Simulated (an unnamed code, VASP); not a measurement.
# Two plane-wave programs on Cr

```xyz
2
Lattice="2.5846 -1.6403 0.0000 2.5846 1.6403 0.0000 -1.8800 0.0000 3.5859" Properties=species:S:1:pos:R:3 pbc="T T T"
Cr    0.0432    0.0000    0.5486
Cr    3.2461    0.0000    3.0372
```

Alike in both runs: task relaxation of cell and atoms; functional PBE; k mesh 6 × 6 × 6; occupations gaussian, width 0.1 eV; no spin polarisation.

|  | VASP | unnamed code |
| --- | --- | --- |
| version | VASP 6.6.1 | unnamed code |
| potentials or method | VASP PAW PBE potentials, release 64 (Cr_pv), cutoff 600 eV | scalar-relativistic, plane waves, PAW |
| valence electrons in the cell | 24 | 28 |

|  | VASP | unnamed code | unnamed code less VASP |
| --- | --- | --- | --- |
| gap on the k mesh at the Fermi level, each at its own relaxed structure (eV) | none | none | - |
| relaxed volume (Å³/atom) | 11.78 | 11.51 | -0.269 |
| relaxed cell length with the largest relative difference (Å) | 4.734 | 4.032 | -0.7012 |

A gap of «none» marks a metal or a gap that the smearing closes. One of these differences is far larger than is usual between the two programs; its cause wasn't traced. VASP's potentials hold 24 valence electrons a cell and the unnamed code's 28, so a difference there can come from the potentials and not from the codes.

The k mesh is coarse, so the values compare programs but aren't converged. Noted on VASP's run: the volume moved by over 15 %.
